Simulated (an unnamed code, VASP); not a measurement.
**One calculation of SiO2, two programs**

Contents of INCAR:

```
SYSTEM = SiO2
  ALGO = Normal
  EDIFF = 1E-7
  ENCUT = 520
  ISIF = 2
  ISMEAR = 0
  LASPH = .TRUE.
  LCHARG = .FALSE.
  LREAL = .FALSE.
  LWAVE = .FALSE.
  NBANDS = 25
  NELM = 60
  PREC = Accurate
  SIGMA = 0.02
```

Contents of KPOINTS:

```
k-points
0
G
  6 6 8
  0 0 0
```

File POSCAR:

```
SiO2
1.0
   -2.3885848797      2.4146137571      3.7697606263
    2.3704856368     -2.3478870885      3.7159729780
    2.4211115729      2.3804137817     -3.7274496093
Si O
2 4
Direct
   -0.0307515946     -0.0022305666     -0.0007496808
    0.7266070421      0.2897720004      0.5390523173
    0.9500067252      0.6383290985      0.8484468233
    0.3664321211      0.2330867362      0.3625046623
    0.7375185214      0.1218099156      0.1393711296
    0.8822663358      0.0196771364      0.6449320950
```

Input for the unnamed code:

```yaml
crystal:
  lattice:
    - [-2.3885848797, 2.4146137571, 3.7697606263]
    - [2.3704856368, -2.3478870885, 3.715972978]
    - [2.4211115729, 2.3804137817, -3.7274496093]
  atoms:
    - { symbol: Si, position: [-0.0307515946, -0.0022305666, -0.0007496808] }
    - { symbol: Si, position: [0.7266070421, 0.2897720004, 0.5390523173] }
    - { symbol: O, position: [0.9500067252, 0.6383290985, 0.8484468233] }
    - { symbol: O, position: [0.3664321211, 0.2330867362, 0.3625046623] }
    - { symbol: O, position: [0.7375185214, 0.1218099156, 0.1393711296] }
    - { symbol: O, position: [0.8822663358, 0.0196771364, 0.644932095] }
basis:
  ecutwfc: 600
kpoints:
  mp_grid: { grid: [6, 6, 8] }
hamiltonian:
  xc: lda
scf:
  occupations: { method: gaussian, width: 0.02 }
output:
  forces: true
  stress: true
  eigenvalues: true
```

Change from the starting cell: ecut displaced: 600 eV.

Alike in both runs: task single point; functional LDA; k mesh 6 × 6 × 8; occupations gaussian, width 0.02 eV; no spin polarisation.

```csv
,VASP,unnamed code
version,VASP 6.6.1,unnamed code
potentials or method,"VASP PAW LDA potentials, release 64 (Si, O), cutoff 520 eV","scalar-relativistic, plane waves, PAW"
valence electrons in the cell,32,32
```

```csv
,VASP,unnamed code,unnamed code less VASP
gap on the k mesh at the Fermi level (eV),5.43,5.43,0.000
least direct gap on the mesh (eV),5.43,5.43,0.000
pressure (GPa),5.6,5.1,-0.46
"traceless stress, the component that is largest in VASP (GPa)",12.35,12.36,+0.015
rms of the force components (eV/Å),2.841,2.826,-0.0151
```

LDA's correlation is that of Perdew and Zunger in VASP and of Perdew and Wang (1992) in the unnamed code. Atom by atom the forces differ by 0.037 eV/Å (rms over components).

Run times:

- unnamed code: 37 s of wall time on 1 thread of an Intel Xeon Platinum 8375C (Ice Lake), started by `dft run input.yaml --threads 1 --pin off --max-ram 2560MiB --backend cpu --events-out ev --progress --plain --runs-dir out`.

Each time is that of a single run on a shared host, so it is rough. A run may also have computed things that aren't shown. The unnamed code was a development build.
